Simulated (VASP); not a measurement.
# SnO (rocksalt type) (Fm-3m) in VASP: notebook, part 2 of 2

VASP 6.6.1. The steps go on from the part before.

## (3) Density of states, PBE

This run uses another cell than the first one, of 16.76 Å³/atom, 0.952 times its volume.

Input file POSCAR:

```
SnO
1.0
    0.0000000000      2.5589822715      2.5589822715
    2.5589822715      0.0000000000      2.5589822715
    2.5589822715      2.5589822715      0.0000000000
Sn O
1 1
Direct
    0.0000000000      0.0000000000      0.0000000000
    0.5000000000      0.5000000000      0.5000000000
```

Input file INCAR.step1:

```
SYSTEM = SnO
ALGO = Normal
EDIFF = 1E-7
ENCUT = 520
GGA = PE
ISIF = 2
ISMEAR = -1
LASPH = .TRUE.
LCHARG = .TRUE.
LREAL = .FALSE.
LWAVE = .FALSE.
NBANDS = 17
NELM = 100
PREC = Accurate
SIGMA = 0.03
```

Input file KPOINTS.step1:

```
k-points
0
G
  14 14 14
  0 0 0
```

Input file INCAR.step2:

```
SYSTEM = SnO
ALGO = Normal
EDIFF = 1E-7
ENCUT = 520
GGA = PE
ICHARG = 11
ISIF = 2
ISMEAR = -5
LASPH = .TRUE.
LCHARG = .FALSE.
LORBIT = 11
LREAL = .FALSE.
LWAVE = .FALSE.
NBANDS = 17
NEDOS = 1001
NELM = 100
PREC = Accurate
SIGMA = 0.03
```

Input file KPOINTS.step2:

```
k-points
0
G
  21 21 21
  0 0 0
```

Potentials or basis: VASP PAW PBE potentials, release 64 (Sn_d, O).

Started as:

```sh
cat potpaw_PBE.64/Sn_d/POTCAR potpaw_PBE.64/O/POTCAR > POTCAR
cp INCAR.step1 INCAR
cp KPOINTS.step1 KPOINTS
mpirun -np 1 vasp_std > vasp.out
cp INCAR.step2 INCAR
cp KPOINTS.step2 KPOINTS
mpirun -np 1 vasp_std > vasp.out
```

OUTCAR:

```text
SYSTEM = SnO
   EDIFF = 1E-7
   ENCUT = 520
   GGA = PE
   ICHARG = 11
   ISIF = 2
   ISMEAR = -5
   LASPH = .TRUE.
   LORBIT = 11
   LREAL = .FALSE.
   NELM = 100
   PREC = Accurate

 ion  position               nearest neighbor table
   1  0.000  0.000  0.000-   2 2.56   2 2.56   2 2.56   2 2.56   2 2.56   2 2.56
   2  0.500  0.500  0.500-   1 2.56   1 2.56   1 2.56   1 2.56   1 2.56   1 2.56

  LATTYP: Found a face centered cubic cell.
 ALAT       =     5.1179645430

  Lattice vectors:

 A1 = (   0.0000000000,   2.5589822715,   2.5589822715)
 A2 = (   2.5589822715,   0.0000000000,   2.5589822715)
 A3 = (   2.5589822715,   2.5589822715,   0.0000000000)

Analysis of symmetry for initial positions (statically):
=====================================================================
 Subroutine PRICEL returns:
 Original cell was already a primitive cell.

 Routine SETGRP: Setting up the symmetry group for a
 face centered cubic supercell.

 Subroutine GETGRP returns: Found 48 space group operations
 (whereof 48 operations were pure point group operations)
 out of a pool of 48 trial point group operations.

The static configuration has the point symmetry O_h .

Analysis of symmetry for dynamics (positions and initial velocities):
=====================================================================
 Subroutine PRICEL returns:
 Original cell was already a primitive cell.

 Routine SETGRP: Setting up the symmetry group for a
 face centered cubic supercell.

 Subroutine GETGRP returns: Found 48 space group operations
 (whereof 48 operations were pure point group operations)
 out of a pool of 48 trial point group operations.

The dynamic configuration has the point symmetry O_h .

 Subroutine INISYM returns: Found 48 space group operations
 (whereof 48 operations are pure point group operations),
 and found     1 'primitive' translations

----------------------------------------------------------------------------------------

                                     Primitive cell

  volume of cell :      33.5144

  direct lattice vectors                    reciprocal lattice vectors
     0.000000000  2.558982272  2.558982272    -0.195390177  0.195390177  0.195390177
     2.558982272  0.000000000  2.558982272     0.195390177 -0.195390177  0.195390177
     2.558982272  2.558982272  0.000000000     0.195390177  0.195390177 -0.195390177

  length of vectors
     3.618947434  3.618947434  3.618947434     0.338425715  0.338425715  0.338425715

  position of ions in fractional coordinates (direct lattice)
     0.000000000  0.000000000  0.000000000
     0.500000000  0.500000000  0.500000000

  ion indices of the primitive-cell ions
   primitive index   ion index
                 1           1
                 2           2

----------------------------------------------------------------------------------------

 KPOINTS: k-points

Automatic generation of k-mesh.
 Grid dimensions read from file:
 generate k-points for:   21   21   21

 Generating k-lattice:

  Cartesian coordinates                     Fractional coordinates (reciprocal lattice)
    -0.009304294  0.009304294  0.009304294     0.047619048  0.000000000  0.000000000
     0.009304294 -0.009304294  0.009304294     0.000000000  0.047619048  0.000000000
     0.009304294  0.009304294 -0.009304294     0.000000000  0.000000000  0.047619048

  Length of vectors
     0.016115510  0.016115510  0.016115510

  Shift w.r.t. Gamma in fractional coordinates (k-lattice)
     0.000000000  0.000000000  0.000000000

 TETIRR: Found   1276 inequivalent tetrahedra from    55566

 Subroutine IBZKPT returns following result:
 ===========================================

 Found    286 irreducible k-points:

 Following reciprocal coordinates:
            Coordinates               Weight
  0.000000  0.000000  0.000000      1.000000
  0.047619  0.000000  0.000000      8.000000
  0.095238  0.000000  0.000000      8.000000
  0.142857  0.000000  0.000000      8.000000
  0.190476  0.000000  0.000000      8.000000
  0.238095  0.000000  0.000000      8.000000
[... 16 lines left out ...]
 -0.428571  0.047619  0.000000     24.000000
 -0.380952  0.047619  0.000000     24.000000
 [... further k-points ...]
   k-points           NKPTS =    286   k-points in BZ     NKDIM =    286   number of bands    NBANDS=     17
   number of dos      NEDOS =   1001   number of ions     NIONS =      2
   total plane-waves  NPLWV =  21952
   dimension x,y,z NGX =    28 NGY =   28 NGZ =   28
   dimension x,y,z NGXF=    56 NGYF=   56 NGZF=   56
   ions per type =               1   1
   NGX,Y,Z   is equivalent  to a cutoff of  12.86, 12.86, 12.86 a.u.
   NGXF,Y,Z  is equivalent  to a cutoff of  25.73, 25.73, 25.73 a.u.
 SYSTEM =  SnO
   PREC   = accura    normal or accurate (medium, high low for compatibility)
   ISTART =      0    job   : 0-new  1-cont  2-samecut
   ICHARG =     11    charge: 1-file 2-atom 10-const
   ISPIN  =      1    spin polarized calculation?
   LNONCOLLINEAR =      F non collinear calculations
   LSORBIT =      F    spin-orbit coupling
   LASPH  =      T    aspherical Exc in radial PAW
   ENCUT  =  520.0 eV  38.22 Ry    6.18 a.u.   6.73  6.73  6.73*2*pi/ulx,y,z
   NELM   =    100;   NELMIN=  2; NELMDL=  0     # of ELM steps
   EDIFF  = 0.1E-06   stopping-criterion for ELM
   LREAL  =      F    real-space projection
   EDIFFG = 0.1E-05   stopping-criterion for IOM
   NSW    =      0    number of steps for IOM
   IBRION =     -1    ionic relax: 0-MD 1-quasi-New 2-CG
   NFREE  =      0    steps in history (QN), initial steepest desc. (CG)
   ISIF   =      2    stress and relaxation
   ISYM   =      2    0-nonsym 1-usesym 2-fastsym
   POTIM  = 0.5000    time-step for ionic-motion
   TEBEG  =    0.0;   TEEND  =   0.0 temperature during run
   PSTRESS=    0.0 pullay stress
   NELECT =      20.0000    total number of electrons
   NUPDOWN=      -1.0000    fix difference up-down
   EMIN   =  10.00;   EMAX   =-10.00  energy-range for DOS
   EFERMI =   0.00;   METHOD = LEGACY
   ISMEAR =    -5;   SIGMA  =   0.03  broadening in eV -4-tet -1-fermi 0-gaus
   EFERMI_NEDOS =   21; number of points for ismear=-14 and -15
   IALGO  =     38    algorithm
   IMIX   =      4    mixing-type and parameters
     AMIX     =   0.40;   BMIX     =  1.00
     AMIX_MAG =   1.60;   BMIX_MAG =  1.00
  volume/ion in A,a.u.               =      16.76       113.08
  Fermi-wavevector in a.u.,A,eV,Ry     =   1.378291  2.604592 25.846794  1.899686
  Thomas-Fermi vector in A             =   2.503366
   LORBIT       =     11    0 simple, 1 ext, 2 COOP (PROOUT), +10 PAW based schemes
   GGA     = PE    functional components
   LHFCALC =     F    Hartree Fock is set to
   AEXX    =    0.0000 exact exchange contribution
   IVDW    =     0    specifies the selected vdW correction
   LEPSILON=     F    determine dielectric tensor
   LRPA    =     F    only Hartree local field effects (RPA)
 non-spin polarized calculation
 Fermi weights with tetrahedron method with Bloechl corrections
  energy-cutoff  :      520.00
  volume of cell :       33.51
 maximum number of plane-waves:       926

 number of electron      19.9999989 magnetization

 Free energy of the ion-electron system (eV)
  ---------------------------------------------------
  ext. energy  EPLUGINS =         0.00000000
  ---------------------------------------------------
  free energy    TOTEN  =       -10.47485179 eV

  energy without entropy =      -10.47485179  energy(sigma->0) =      -10.47485179

 E-fermi :   7.5511     XC(G=0): -10.7083

 val. band max:        7.5507149951   @ k =  -0.4286   0.1429   0.0000
 cond. band min:       7.6653091314   @ k =  -0.4286   0.1429   0.0476
 fundamental gap:      0.1145941363
 Fermi energy:         7.5510507276

 k-point     1 :       0.0000    0.0000    0.0000
  band No.  band energies     occupation
      1     -14.0128      2.00000
      2     -14.0128      2.00000
      3     -14.0128      2.00000
      4     -13.9528      2.00000
      5     -13.9528      2.00000
      6     -10.9900      2.00000
[... 9 lines left out ...]
     16      17.5294      0.00000
     17      17.8632      0.00000
[... 441 lines left out ...]
 k-point    24 :      -0.3810    0.0476    0.0000
  band No.  band energies     occupation
      1     -14.0087      2.00000
      2     -14.0066      2.00000
      3     -14.0046      2.00000
      4     -13.9361      2.00000
      5     -13.9326      2.00000
      6     -10.4517      2.00000
[... 9 lines left out ...]
     16      20.7896      0.00000
     17      22.5552      0.00000

 [... further k-points ...]
[... 5 lines left out ...]
  --------------------------------------------------------------------------------------
  -------------------------------------------------------------------------------------
  Total       -0.0101951     -0.0101951     -0.0101951      0.0000000      0.0000000     -0.0000000
  in kB       -0.4873839     -0.4873839     -0.4873839      0.0000000      0.0000000     -0.0000000
  external PRESSURE =      -0.4873839 kB  Pullay stress =       0.0000000 kB

 VOLUME and BASIS-vectors are now :
 -----------------------------------------------------------------------------
  energy-cutoff  :      520.00
  volume of cell :       33.51
      direct lattice vectors                 reciprocal lattice vectors
     0.000000000  2.558982272  2.558982272    -0.195390177  0.195390177  0.195390177
     2.558982272  0.000000000  2.558982272     0.195390177 -0.195390177  0.195390177
     2.558982272  2.558982272  0.000000000     0.195390177  0.195390177 -0.195390177

 POSITION                                       TOTAL-FORCE (eV/Angst)
 -----------------------------------------------------------------------------------
      0.00000      0.00000      0.00000        -0.000000      0.000000     -0.000000
      2.55898      2.55898      2.55898         0.000000      0.000000      0.000000
 -----------------------------------------------------------------------------------
    total drift:                               -0.000000     -0.000000     -0.000000

  FREE ENERGIE OF THE ION-ELECTRON SYSTEM (eV)
  ---------------------------------------------------
  free  energy   TOTEN  =       -10.4748517910 eV

  energy  without entropy=      -10.4748517910  energy(sigma->0) =      -10.47485179

 total charge

# of ion       s       p       d       tot
------------------------------------------
    1        1.411   0.574  10.013  11.997
    2        1.602   3.274   0.000   4.876
--------------------------------------------------
tot          3.013   3.848  10.013  16.873
```

Wall time 1.8 min (1 thread of Intel Xeon 6975P-C (Granite Rapids), shared host); peak memory 0.27 GiB.

Results:

| Item | Value |
| --- | --- |
| Valence electrons inside the program's atomic spheres | Sn 12.00; O 4.88 |

Levels at points of the mesh, in eV from the valence-band top:
| k point | band 6 | band 7 | band 8 | band 9 | band 10 | band 11 | band 12 | band 13 | band 14 | band 15 |
| --- | --- | --- | --- | --- | --- | --- | --- | --- | --- | --- |
| (0.00, 0.00, 0.00) | -18.54 | -6.75 | -3.22 | -3.22 | -3.22 | 7.49 | 7.49 | 7.49 | 9.98 | 9.98 |

Caveat: spin-orbit coupling is left out, which moves the levels of the heavy elements.
